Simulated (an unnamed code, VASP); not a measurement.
## Two plane-wave programs on YSe

Contents of INCAR:

```
ALGO     = Fast           # electronic algorithm
EDIFF    = 1E-6           # SCF threshold, eV
ENCUT    = 520            # plane-wave cutoff, eV
ISIF     = 2              # what is computed and relaxed
ISMEAR   = 0              # smearing method
LASPH    = True           # aspherical terms in the spheres
LCHARG   = False          # write CHGCAR
LREAL    = False          # projectors in reciprocal space
LWAVE    = False          # write WAVECAR
NBANDS   = 16             # bands
NELM     = 60             # most SCF steps
PREC     = Accurate       # precision mode
SIGMA    = 0.15           # smearing width, eV
```

File KPOINTS:

```
k-points
0
Gamma
  14 14 14
```

File POSCAR:

```
YSe
1.0
    0.0000000000      2.9289062500      2.9289062500
    2.8750000000      0.0539062500      2.8750000000
    2.8750000000      2.8750000000      0.0539062500
Y Se
1 1
Direct
    0.0000000000      0.0000000000      0.0000000000
    0.5000000000      0.5000000000      0.5000000000
```

Input for the unnamed code:

```yaml
crystal:
  lattice:
    - [0.0, 2.92890625, 2.92890625]
    - [2.875, 0.05390625, 2.875]
    - [2.875, 2.875, 0.05390625]
  atoms:
    - { symbol: "Y", position: [0.0, 0.0, 0.0] }
    - { symbol: Se, position: [0.5, 0.5, 0.5] }
basis:
  ecutwfc: 420
kpoints:
  mp_grid: { grid: [14, 14, 14] }
hamiltonian:
  xc: lda
scf:
  occupations: { method: gaussian, width: 0.15 }
output:
  forces: true
  stress: true
  eigenvalues: true
```

Change from the starting cell: strain +0.0375 x Voigt [0, 0, 0, 1, 0, 0], atoms carried along.

Alike in both runs: task single point; functional LDA; k mesh 14 × 14 × 14; occupations gaussian, width 0.15 eV; no spin polarisation.

|  | VASP | unnamed code |
| --- | --- | --- |
| version | VASP 6.6.1 | unnamed code |
| potentials or method | VASP PAW LDA potentials, release 64 (Y_sv, Se) | scalar-relativistic, plane waves, PAW |
| plane-wave cutoff (eV) | 520 | 420 |
| valence electrons in the cell | 17 | 27 |

The unnamed code gave:

* gap on the k mesh at the Fermi level (eV): none
* pressure (GPa): -4.6
* traceless stress, the component that is largest in VASP (GPa): -0.54

Problem. Which values does VASP return?

Solution. gap on the k mesh at the Fermi level (eV): none; pressure (GPa): -4.5; traceless stress, the component that is largest in VASP (GPa): -0.55.

LDA's correlation is that of Perdew and Zunger in VASP and of Perdew and Wang (1992) in the unnamed code. A gap of «none» marks a metal or a gap that the smearing closes. VASP's potentials hold 17 valence electrons a cell and the unnamed code's 27, so a difference there can come from the potentials and not from the codes.
